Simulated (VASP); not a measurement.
# BN (F-43m) in VASP: a series of runs

The runs below take BN through single point, with LDA, PBE.

All numbers are computed with VASP 6.6.1; they aren't measurements. Logs are shortened: lines on timing, memory, paths and dates and some standing lists are left out, and cuts for length are marked.

### 1 The cell of the first run

It takes space group F-43m (No. 216, cubic). The conventional cell has a = 3.624 Å, b = 3.624 Å, c = 3.624 Å, α = 90.00°, β = 90.00°, γ = 90.00°. B (site symmetry -43m) has 4 N at 1.57 Å within 2.1 Å. Within 2.1 Å of N (site symmetry -43m) lie 4 B at 1.57 Å.

### 2 Single point, LDA

File INCAR:

```
SYSTEM = BN
PREC     = Accurate       ! precision mode
ENCUT    = 600            ! plane-wave cutoff, eV
EDIFF    = 1E-6           ! SCF threshold, eV
ISMEAR   = 0              ! smearing method
SIGMA    = 0.01           ! smearing width, eV
LREAL    = Auto         
LASPH    = .True.         ! aspherical terms in the spheres
NELM     = 120            ! most SCF steps
ALGO     = Normal         ! electronic algorithm
ISIF     = 2              ! what is computed and relaxed
LWAVE    = .False.        ! write WAVECAR
LCHARG   = .False.        ! write CHGCAR
NBANDS   = 86             ! bands
GGA_COMPAT= .False.
```

File KPOINTS:

```
Automatic mesh
0
Gamma
  1 1 1
  0.25 0.25 0.25
```

File POSCAR:

```
BN
1.0
   -3.6241103844      3.6241103844     -3.6241103844
    3.6241103844      3.6241103844      3.6241103844
    3.6241103844     -3.6241103844     -3.6241103844
B N
16 16
Direct
    0.0000000000      0.0000000000      0.0000000000
    0.0000000000      0.2500000000      0.7500000000
    0.0000000000      0.5000000000      0.5000000000
    0.0000000000      0.7500000000      0.2500000000
    0.2500000000      0.0000000000      0.7500000000
    0.2500000000      0.2500000000      0.5000000000
    0.2500000000      0.5000000000      0.2500000000
    0.2500000000      0.7500000000      0.0000000000
    0.5000000000      0.0000000000      0.5000000000
    0.5000000000      0.2500000000      0.2500000000
    0.5000000000      0.5000000000      0.0000000000
    0.5000000000      0.7500000000      0.7500000000
    0.7500000000      0.0000000000      0.2500000000
    0.7500000000      0.2500000000      0.0000000000
    0.7500000000      0.5000000000      0.7500000000
    0.7500000000      0.7500000000      0.5000000000
    0.0000000000      0.0000000000      0.2500000000
    0.0000000000      0.2500000000      0.0000000000
    0.0000000000      0.5000000000      0.7500000000
    0.0000000000      0.7500000000      0.5000000000
    0.2500000000      0.0000000000      0.0000000000
    0.2500000000      0.2500000000      0.7500000000
    0.2500000000      0.5000000000      0.5000000000
    0.2500000000      0.7500000000      0.2500000000
    0.5000000000      0.0000000000      0.7500000000
    0.5000000000      0.2500000000      0.5000000000
    0.5000000000      0.5000000000      0.2500000000
    0.5000000000      0.7500000000      0.0000000000
    0.7500000000      0.0000000000      0.5000000000
    0.7500000000      0.2500000000      0.2500000000
    0.7500000000      0.5000000000      0.0000000000
    0.7500000000      0.7500000000      0.7500000000
```

Potentials or basis: VASP PAW LDA potentials, release 64 (B, N).

Started as:

```sh
cat potpaw_LDA.64/B/POTCAR potpaw_LDA.64/N/POTCAR > POTCAR
mpirun -np 1 vasp_std > vasp.out
```

OUTCAR:

```text
SYSTEM = BN
   PREC = Accurate
   ENCUT = 600
   EDIFF = 1E-6
   ISMEAR = 0
   LREAL = Auto
   LASPH = .True.
   NELM = 120
   ISIF = 2

 ion  position               nearest neighbor table
   1  0.000  0.000  0.000-  17 1.57  18 1.57  21 1.57  32 1.57
   2  0.000  0.250  0.750-  18 1.57  19 1.57  22 1.57  29 1.57
   3  0.000  0.500  0.500-  19 1.57  20 1.57  23 1.57  30 1.57
   4  0.000  0.750  0.250-  17 1.57  20 1.57  24 1.57  31 1.57
   5  0.250  0.000  0.750-  20 1.57  21 1.57  22 1.57  25 1.57
   6  0.250  0.250  0.500-  17 1.57  22 1.57  23 1.57  26 1.57
[... 24 lines left out ...]
  31  0.750  0.500  0.000-   4 1.57  11 1.57  14 1.57  15 1.57
  32  0.750  0.750  0.750-   1 1.57  12 1.57  15 1.57  16 1.57

  LATTYP: Found a body centered cubic cell.
 ALAT       =     7.2482207688

  Lattice vectors:

 A1 = (  -3.6241103844,   3.6241103844,  -3.6241103844)
 A2 = (   3.6241103844,   3.6241103844,   3.6241103844)
 A3 = (   3.6241103844,  -3.6241103844,  -3.6241103844)

Analysis of symmetry for initial positions (statically):
=====================================================================
 Subroutine PRICEL returns following result:

  LATTYP: Found a face centered cubic cell.
 ALAT       =     3.6241103844

  Lattice vectors:

 A1 = (   1.8120551922,   0.0000000000,   1.8120551922)
 A2 = (  -0.0000000000,  -1.8120551922,   1.8120551922)
 A3 = (   1.8120551922,  -1.8120551922,   0.0000000000)

  16 primitive cells build up your supercell.

 Routine SETGRP: Setting up the symmetry group for a
 body centered cubic supercell.

 Subroutine GETGRP returns: Found 24 space group operations
 (whereof 24 operations were pure point group operations)
 out of a pool of 48 trial point group operations.

The static configuration has the point symmetry T_d .

Analysis of symmetry for dynamics (positions and initial velocities):
=====================================================================
 Subroutine PRICEL returns following result:

  LATTYP: Found a face centered cubic cell.
 ALAT       =     3.6241103844

  Lattice vectors:

 A1 = (   1.8120551922,   0.0000000000,   1.8120551922)
 A2 = (  -0.0000000000,  -1.8120551922,   1.8120551922)
 A3 = (   1.8120551922,  -1.8120551922,   0.0000000000)

  16 primitive cells build up your supercell.

 Routine SETGRP: Setting up the symmetry group for a
 body centered cubic supercell.

 Subroutine GETGRP returns: Found 24 space group operations
 (whereof 24 operations were pure point group operations)
 out of a pool of 48 trial point group operations.

The dynamic configuration has the point symmetry T_d .

 Subroutine INISYM returns: Found 24 space group operations
 (whereof 24 operations are pure point group operations),
 and found    16 'primitive' translations

----------------------------------------------------------------------------------------

                                     Primitive cell

  volume of cell :      11.8999

  direct lattice vectors                    reciprocal lattice vectors
     1.812055192  0.000000000  1.812055192     0.275929785  0.275929785  0.275929785
    -0.000000000 -1.812055192  1.812055192    -0.275929785 -0.275929785  0.275929785
     1.812055192 -1.812055192  0.000000000     0.275929785 -0.275929785 -0.275929785

  length of vectors
     2.562633029  2.562633029  2.562633029     0.477924407  0.477924407  0.477924407

  position of ions in fractional coordinates (direct lattice)
     0.000000000  0.000000000  0.000000000
     0.750000000  0.750000000  0.750000000

  ion indices of the primitive-cell ions
   primitive index   ion index
                 1           1
                 2          17

----------------------------------------------------------------------------------------

 KPOINTS: Automatic mesh

Automatic generation of k-mesh.
 Grid dimensions read from file:
 generate k-points for:    1    1    1

 Generating k-lattice:

  Cartesian coordinates                     Fractional coordinates (reciprocal lattice)
     0.000000000  0.137964893 -0.137964893     1.000000000  0.000000000  0.000000000
     0.137964893  0.137964893  0.000000000     0.000000000  1.000000000  0.000000000
     0.137964893  0.000000000 -0.137964893     0.000000000  0.000000000  1.000000000

  Length of vectors
     0.195111822  0.195111822  0.195111822

  Shift w.r.t. Gamma in fractional coordinates (k-lattice)
     0.250000000  0.250000000  0.250000000

 Subroutine IBZKPT returns following result:
 ===========================================

 Found      1 irreducible k-points:

 Following reciprocal coordinates:
            Coordinates               Weight
  0.250000  0.250000  0.250000      2.000000
   k-points           NKPTS =      1   k-points in BZ     NKDIM =      1   number of bands    NBANDS=     86
   number of dos      NEDOS =    301   number of ions     NIONS =     32
   total plane-waves  NPLWV = 125000
   dimension x,y,z NGX =    50 NGY =   50 NGZ =   50
   dimension x,y,z NGXF=   100 NGYF=  100 NGZF=  100
   ions per type =              16  16
   NGX,Y,Z   is equivalent  to a cutoff of  13.24, 13.24, 13.24 a.u.
   NGXF,Y,Z  is equivalent  to a cutoff of  26.48, 26.48, 26.48 a.u.
 SYSTEM =  BN
   PREC   = accura    normal or accurate (medium, high low for compatibility)
   ISTART =      0    job   : 0-new  1-cont  2-samecut
   ICHARG =      2    charge: 1-file 2-atom 10-const
   ISPIN  =      1    spin polarized calculation?
   LNONCOLLINEAR =      F non collinear calculations
   LSORBIT =      F    spin-orbit coupling
   LASPH  =      T    aspherical Exc in radial PAW
   ENCUT  =  600.0 eV  44.10 Ry    6.64 a.u.  12.54 12.54 12.54*2*pi/ulx,y,z
   NELM   =    120;   NELMIN=  2; NELMDL= -5     # of ELM steps
   EDIFF  = 0.1E-05   stopping-criterion for ELM
   LREAL  =      T    real-space projection
   EDIFFG = 0.1E-04   stopping-criterion for IOM
   NSW    =      0    number of steps for IOM
   IBRION =     -1    ionic relax: 0-MD 1-quasi-New 2-CG
   NFREE  =      0    steps in history (QN), initial steepest desc. (CG)
   ISIF   =      2    stress and relaxation
   ISYM   =      2    0-nonsym 1-usesym 2-fastsym
   POTIM  = 0.5000    time-step for ionic-motion
   TEBEG  =    0.0;   TEEND  =   0.0 temperature during run
   PSTRESS=    0.0 pullay stress
   NELECT =     128.0000    total number of electrons
   NUPDOWN=      -1.0000    fix difference up-down
   EMIN   =  10.00;   EMAX   =-10.00  energy-range for DOS
   EFERMI =   0.00;   METHOD = LEGACY
   ISMEAR =     0;   SIGMA  =   0.01  broadening in eV -4-tet -1-fermi 0-gaus
   EFERMI_NEDOS =   21; number of points for ismear=-14 and -15
   IALGO  =     38    algorithm
   IMIX   =      4    mixing-type and parameters
     AMIX     =   0.40;   BMIX     =  1.00
     AMIX_MAG =   1.60;   BMIX_MAG =  1.00
  volume/ion in A,a.u.               =       5.95        40.15
  Fermi-wavevector in a.u.,A,eV,Ry     =   1.434135  2.710122 27.983695  2.056744
  Thomas-Fermi vector in A             =   2.553577
   LORBIT       =      0    0 simple, 1 ext, 2 COOP (PROOUT), +10 PAW based schemes
   GGA     = CA    functional components
   LHFCALC =     F    Hartree Fock is set to
   AEXX    =    0.0000 exact exchange contribution
   IVDW    =     0    specifies the selected vdW correction
   LEPSILON=     F    determine dielectric tensor
   LRPA    =     F    only Hartree local field effects (RPA)
 non-spin polarized calculation
 Gauss-broadening in eV      SIGMA  =   0.01
  energy-cutoff  :      600.00
  volume of cell :      190.40
 maximum number of plane-waves:      6356
 NGX is ok and might be reduce to    50

 number of electron     127.9999968 magnetization

 Free energy of the ion-electron system (eV)
  ---------------------------------------------------
  ext. energy  EPLUGINS =         0.00000000
  ---------------------------------------------------
  free energy    TOTEN  =      -309.37237053 eV

  energy without entropy =     -309.37237053  energy(sigma->0) =     -309.37237053

 E-fermi :   6.3097     XC(G=0): -13.0631

 val. band max:        6.1934561349   @ k =   0.2500   0.2500   0.2500
 cond. band min:      14.7024948690   @ k =   0.2500   0.2500   0.2500
 fundamental gap:      8.5090387341
 Fermi energy:         6.3096703452

 k-point     1 :       0.2500    0.2500    0.2500
  band No.  band energies     occupation
      1     -11.1967      2.00000
      2     -11.1967      2.00000
      3     -11.1967      2.00000
      4     -11.1967      2.00000
      5      -7.9899      2.00000
      6      -7.9899      2.00000
[... 68 lines left out ...]
     75      14.7025      0.00000
     76      14.7025      0.00000
 [bands above 76 left out]

------------------------ aborting loop because EDIFF is reached ----------------------------------------

  FORCE on cell =-STRESS in cart. coord.  units (eV):
  Direction    XX          YY          ZZ          XY          YZ          ZX
  --------------------------------------------------------------------------------------
  -------------------------------------------------------------------------------------
  Total      -15.2860963    -15.2860963    -15.2860963     -0.0000000     -0.0000000      0.0000000
  in kB     -128.6301958   -128.6301958   -128.6301958     -0.0000000     -0.0000000      0.0000000
  external PRESSURE =    -128.6301958 kB  Pullay stress =       0.0000000 kB

 VOLUME and BASIS-vectors are now :
 -----------------------------------------------------------------------------
  energy-cutoff  :      600.00
  volume of cell :      190.40
      direct lattice vectors                 reciprocal lattice vectors
    -3.624110384  3.624110384 -3.624110384     0.000000000  0.137964893 -0.137964893
     3.624110384  3.624110384  3.624110384     0.137964893  0.137964893  0.000000000
     3.624110384 -3.624110384 -3.624110384     0.137964893  0.000000000 -0.137964893

 POSITION                                       TOTAL-FORCE (eV/Angst)
 -----------------------------------------------------------------------------------
      0.00000      0.00000      0.00000         0.000000      0.000000     -0.000000
      3.62411     -1.81206     -1.81206         0.000000      0.000000     -0.000000
      3.62411      0.00000      0.00000         0.000000     -0.000000     -0.000000
      3.62411      1.81206      1.81206         0.000000      0.000000     -0.000000
      1.81206     -1.81206     -3.62411         0.000000      0.000000     -0.000000
      1.81206      0.00000     -1.81206         0.000000     -0.000000     -0.000000
[... 24 lines left out ...]
     -0.90603      4.53014     -0.90603        -0.000000      0.000000      0.000000
      2.71808      2.71808     -2.71808        -0.000000      0.000000      0.000000
 -----------------------------------------------------------------------------------
    total drift:                               -0.000008     -0.000008      0.000008

  FREE ENERGIE OF THE ION-ELECTRON SYSTEM (eV)
  ---------------------------------------------------
  free  energy   TOTEN  =      -309.3723705283 eV

  energy  without entropy=     -309.3723705283  energy(sigma->0) =     -309.37237053
```

It took 86 s on 1 thread of Intel Xeon 8481C, shared host; peak memory 0.27 GiB.

What came out:

| Quantity | Value |
| --- | --- |
| Free energy | -309.3724 eV |
| Pressure | -12.9 GPa |
| Band gap on the k mesh | 8.51 eV |

Caveat: the k points lie up to 1.23 Å⁻¹ apart; a shifted mesh leaves out Γ, where band edges can lie.

### 3 Single point, PBE

File INCAR:

```
  PREC = Accurate
  ENCUT = 600
  EDIFF = 1E-6
  ISMEAR = 0
  SIGMA = 0.01
  LREAL = Auto
  LASPH = True
  NELM = 120
  ALGO = Normal
  ISIF = 2
  LWAVE = False
  LCHARG = True
  GGA = PE
  LELF = True
  LVHAR = True
  NBANDS = 86
  GGA_COMPAT = False
```

File KPOINTS:

```
Automatic mesh
0
Gamma
  2 2 2
  0.5 0.5 0.5
```

POSCAR is that of step 2.

Potentials or basis: VASP PAW PBE potentials, release 64 (B, N).

Started as:

```sh
cat potpaw_PBE.64/B/POTCAR potpaw_PBE.64/N/POTCAR > POTCAR
mpirun -np 1 vasp_std > vasp.out
```

OUTCAR:

```text
PREC = Accurate
   ENCUT = 600
   EDIFF = 1E-6
   ISMEAR = 0
   LREAL = Auto
   LASPH = True
   NELM = 120
   ISIF = 2
   GGA = PE

 ion  position               nearest neighbor table
   1  0.000  0.000  0.000-  17 1.57  18 1.57  21 1.57  32 1.57
   2  0.000  0.250  0.750-  18 1.57  19 1.57  22 1.57  29 1.57
   3  0.000  0.500  0.500-  19 1.57  20 1.57  23 1.57  30 1.57
   4  0.000  0.750  0.250-  17 1.57  20 1.57  24 1.57  31 1.57
   5  0.250  0.000  0.750-  20 1.57  21 1.57  22 1.57  25 1.57
   6  0.250  0.250  0.500-  17 1.57  22 1.57  23 1.57  26 1.57
[... 24 lines left out ...]
  31  0.750  0.500  0.000-   4 1.57  11 1.57  14 1.57  15 1.57
  32  0.750  0.750  0.750-   1 1.57  12 1.57  15 1.57  16 1.57

  LATTYP: Found a body centered cubic cell.
 ALAT       =     7.2482207688

  Lattice vectors:

 A1 = (  -3.6241103844,   3.6241103844,  -3.6241103844)
 A2 = (   3.6241103844,   3.6241103844,   3.6241103844)
 A3 = (   3.6241103844,  -3.6241103844,  -3.6241103844)

Analysis of symmetry for initial positions (statically):
=====================================================================
[... 257 lines left out ...]
  band No.  band energies     occupation
      1     -12.3342      2.00000
      2     -10.4361      2.00000
      3     -10.4361      2.00000
      4     -10.4361      2.00000
      5     -10.4361      2.00000
      6      -8.9549      2.00000
[... 68 lines left out ...]
     75      16.6417      0.00000
     76      16.6417      0.00000
 [bands above 76 left out]

------------------------ aborting loop because EDIFF is reached ----------------------------------------

  FORCE on cell =-STRESS in cart. coord.  units (eV):
  Direction    XX          YY          ZZ          XY          YZ          ZX
  --------------------------------------------------------------------------------------
  -------------------------------------------------------------------------------------
  Total        0.1269664      0.1269664      0.1269664     -0.0000000     -0.0000000     -0.0000000
  in kB        1.0684027      1.0684027      1.0684027     -0.0000000     -0.0000000     -0.0000000
  external PRESSURE =       1.0684027 kB  Pullay stress =       0.0000000 kB

 VOLUME and BASIS-vectors are now :
 -----------------------------------------------------------------------------
  energy-cutoff  :      600.00
  volume of cell :      190.40
      direct lattice vectors                 reciprocal lattice vectors
    -3.624110384  3.624110384 -3.624110384     0.000000000  0.137964893 -0.137964893
     3.624110384  3.624110384  3.624110384     0.137964893  0.137964893  0.000000000
     3.624110384 -3.624110384 -3.624110384     0.137964893  0.000000000 -0.137964893

 POSITION                                       TOTAL-FORCE (eV/Angst)
 -----------------------------------------------------------------------------------
      0.00000      0.00000      0.00000        -0.000000     -0.000000      0.000000
      3.62411     -1.81206     -1.81206        -0.000000     -0.000000     -0.000000
      3.62411      0.00000      0.00000        -0.000000     -0.000000     -0.000000
      3.62411      1.81206      1.81206        -0.000000     -0.000000      0.000000
      1.81206     -1.81206     -3.62411        -0.000000     -0.000000     -0.000000
      1.81206      0.00000     -1.81206         0.000000     -0.000000     -0.000000
[... 24 lines left out ...]
     -0.90603      4.53014     -0.90603         0.000000      0.000000      0.000000
      2.71808      2.71808     -2.71808         0.000000      0.000000      0.000000
 -----------------------------------------------------------------------------------
    total drift:                                0.000005      0.000005     -0.000005

  FREE ENERGIE OF THE ION-ELECTRON SYSTEM (eV)
  ---------------------------------------------------
  free  energy   TOTEN  =      -279.2810033987 eV

  energy  without entropy=     -279.2810033987  energy(sigma->0) =     -279.28100340
```

OSZICAR:

```text
N       E                     dE             d eps       ncg     rms          rms(c)
DAV:   1     0.611859638491E+03    0.61186E+03   -0.75489E+04   344   0.165E+03
DAV:   2    -0.255169495269E+03   -0.86703E+03   -0.83454E+03   436   0.371E+02
DAV:   3    -0.294032992748E+03   -0.38863E+02   -0.38604E+02   432   0.823E+01
DAV:   4    -0.294537414742E+03   -0.50442E+00   -0.50268E+00   424   0.931E+00
DAV:   5    -0.294546409333E+03   -0.89946E-02   -0.89881E-02   416   0.114E+00    0.266E+01
DAV:   6    -0.280553604305E+03    0.13993E+02   -0.42959E+01   416   0.213E+01    0.126E+01
DAV:   7    -0.279517645335E+03    0.10360E+01   -0.21444E+00   410   0.597E+00    0.764E+00
DAV:   8    -0.279293678656E+03    0.22397E+00   -0.69890E-01   396   0.294E+00    0.788E-01
DAV:   9    -0.279279063453E+03    0.14615E-01   -0.36016E-02   424   0.786E-01    0.343E-01
DAV:  10    -0.279281057713E+03   -0.19943E-02   -0.49769E-03   434   0.258E-01    0.103E-01
DAV:  11    -0.279281010571E+03    0.47141E-04   -0.14692E-03   402   0.124E-01    0.383E-02
DAV:  12    -0.279281001688E+03    0.88829E-05   -0.12394E-04   420   0.399E-02    0.100E-02
DAV:  13    -0.279281003098E+03   -0.14102E-05   -0.28021E-06   296   0.730E-03    0.360E-03
DAV:  14    -0.279281003399E+03   -0.30025E-06   -0.25283E-07   238   0.229E-03
   1 F= -.27928100E+03 E0= -.27928100E+03  d E =-.572142E-38
```

It took 2.1 min on 1 thread of Intel Xeon 8481C, shared host; peak memory 0.36 GiB.

Results:

- Free energy: -279.2810 eV
- Pressure: 0.1 GPa
- Band gap on the k mesh: 6.29 eV

Caveat: the k points lie up to 0.61 Å⁻¹ apart; a shifted mesh leaves out Γ, where band edges can lie. A k mesh can miss the band edges.
